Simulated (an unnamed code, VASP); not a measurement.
## SnSe2: VASP beside the unnamed code

INCAR

```
ALGO = Normal ; DIPOL = 0.5 0.5 0.299
EDIFF = 1E-6 ; ENCUT = 520
GGA = PE ; IDIPOL = 3
ISIF = 2 ; ISMEAR = -1
LASPH = True ; LCHARG = False
LDIPOL = True ; LREAL = False
LWAVE = False ; NBANDS = 20
NELM = 100 ; PREC = Accurate
SIGMA = 0.02
```

File KPOINTS:

```
k-points
0
Gamma
  12 12 1
```

POSCAR

```
SnSe2
1.0
    3.6817855874      0.0000000000      0.0000000000
   -1.8408927937      3.1885198499      0.0000000000
    0.0000000000      0.0000000000     30.0650267632
Sn Se
1 2
Direct
    0.0000000000      0.0000000000      0.2993511388
    0.3333333333      0.6666666667      0.3532881762
    0.6666666667      0.3333333333      0.2454141014
```

Input for the unnamed code:

```yaml
crystal:
  lattice:
    - [3.6817855874, 0.0, 0.0]
    - [-1.8408927937, 3.1885198499, 0.0]
    - [0.0, 0.0, 30.0650267632]
  atoms:
    - { symbol: Sn, position: [0.0, 0.0, 0.2993511388] }
    - { symbol: Se, position: [0.3333333333, 0.6666666667, 0.3532881762] }
    - { symbol: Se, position: [0.6666666667, 0.3333333333, 0.2454141014] }
  periodic: [true, true, false]
kpoints:
  mp_grid: { grid: [12, 12, 1] }
  band_path:
    path:
      - [0.0, 0.0, 0.0]
      - [0.5, 0.0, 0.0]
      - [0.3333333333, 0.3333333333, 0.0]
      - [-0.096354, 0.0, 0.0]
      - [0.0, 0.5, 0.0]
    npoints: 1
hamiltonian:
  xc: pbe
scf:
  occupations: { method: fermi_dirac, width: 0.02 }
  n_extra_bands: 4
output:
  forces: true
  stress: true
  eigenvalues: true
```

Change from the starting cell: hydrostatic strain -4.0%.

Alike in both runs: task single point; functional PBE; k mesh 12 × 12 × 1; occupations fermi-dirac, width 0.02 eV; no spin polarisation.

|  | VASP | unnamed code |
| --- | --- | --- |
| version | VASP 6.6.1 | unnamed code |
| potentials or method | VASP PAW PBE potentials, release 64 (Sn_d, Se) | plane waves, PAW |
| plane-wave cutoff (eV) | 520 | 420 |
| valence electrons in the cell | 26 | 46 |

```tsv
	VASP	unnamed code	unnamed code less VASP
rms of the force components (eV/Å)	0.177	0.168	-0.0088
```

Atom by atom the forces differ by 0.009 eV/Å (rms over components). The functional is the same, so the differences come from potentials, cutoffs and numerics. VASP's potentials hold 26 valence electrons a cell and the unnamed code's 46, so a difference there can come from the potentials and not from the codes.

Time and hardware:

|  | VASP | unnamed code |
| --- | --- | --- |
| wall time | not given | 5.4 s |
| run on | 1 core | 2 threads |
| processor | Intel Xeon Platinum 8259CL (Skylake/Cascade Lake) | AMD EPYC 7R13 (Zen 3) |
| launch command | `mpirun -np 1 vasp_std > vasp.out` | `dft run input.yaml --threads 2 --pin off --max-ram 20275MiB --backend cpu --events-out ev --progress --plain --runs-dir out` |

Each time is that of a single run on a shared host, so it is rough. A run may also have computed things that aren't shown. The unnamed code was a development build.
